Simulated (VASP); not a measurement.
A run of VASP 6.6.1 is set up as follows.

POSCAR

```
GeC2N4
1.0
    6.2285740000      0.0000000000      0.0000000000
    0.0000000000      6.2285740000      0.0000000000
    0.0000000000      0.0000000000      6.2285740000
N C Ge
8 4 2
Direct
    0.1030000000      0.1030000000      0.1030000000
    0.8970000000      0.6030000000      0.6030000000
    0.3970000000      0.3970000000      0.1030000000
    0.6030000000      0.8970000000      0.6030000000
    0.1030000000      0.3970000000      0.3970000000
    0.8970000000      0.8970000000      0.8970000000
    0.3970000000      0.1030000000      0.3970000000
    0.6030000000      0.6030000000      0.8970000000
    0.0000000000      0.0000000000      0.0000000000
    0.0000000000      0.5000000000      0.5000000000
    0.5000000000      0.5000000000      0.0000000000
    0.5000000000      0.0000000000      0.5000000000
    0.2500000000      0.2500000000      0.2500000000
    0.7500000000      0.7500000000      0.7500000000
```

The input INCAR.step1:

```
SYSTEM = GeC2N4
ALGO = Normal ; EDIFF = 1E-5
ENCUT = 660 ; GGA = PE
GGA_COMPAT = .False. ; ISMEAR = -1
LASPH = .True. ; LCHARG = .False.
LREAL = .False. ; LWAVE = .True.
NBANDS = 55 ; NELM = 120
PREC = Accurate ; SIGMA = 0.0395
```

INCAR.step2

```
SYSTEM = GeC2N4
ALGO = Normal ; EDIFF = 1E-6
ENCUT = 660 ; GGA_COMPAT = .False.
ISIF = 2 ; ISMEAR = -1
ISTART = 1 ; LASPH = .True.
LCHARG = .False. ; LMIXTAU = .True.
LREAL = .False. ; LWAVE = .False.
METAGGA = R2SCAN ; NBANDS = 55
NELM = 120 ; PREC = Accurate
SIGMA = 0.0395
```

The input KPOINTS:

```
k-points
0
Gamma
  4 4 4
  0 0 0
```

Potentials or basis: VASP PAW PBE potentials, release 64 (N, C, Ge_d).

Command:

```bash
$ cat potpaw_PBE.64/N/POTCAR potpaw_PBE.64/C/POTCAR potpaw_PBE.64/Ge_d/POTCAR > POTCAR
$ cp INCAR.step1 INCAR
$ mpirun -np 1 vasp_std > vasp.out
$ cp INCAR.step2 INCAR
$ mpirun -np 1 vasp_std > vasp.out
```

**Question.** What does it give for the largest force?

**Answer.** 2.991 eV/Å.

**Question.** Predict the band gap on the k mesh.

**Answer.** 4.77 eV.

Forces on the atoms (eV/Å):
```
N    1.727  1.727  1.727
N   -1.727  1.727  1.727
N   -1.727 -1.727  1.727
N    1.727 -1.727  1.727
N    1.727 -1.727 -1.727
N   -1.727 -1.727 -1.727
N   -1.727  1.727 -1.727
N    1.727  1.727 -1.727
C    0.000  0.000  0.000
C    0.000  0.000  0.000
C    0.000  0.000  0.000
C    0.000  0.000  0.000
Ge   0.000  0.000  0.000
Ge   0.000  0.000  0.000
```

Caveat: the PAW data sets were made with another functional, which shifts forces and pressure a little. A k mesh can miss the band edges.

Cost: the r2SCAN single point behind this (14 atoms in its input) took 15 min (wall time) on one MPI rank of virtual AMD Turin. The host was shared, so the time is rough.
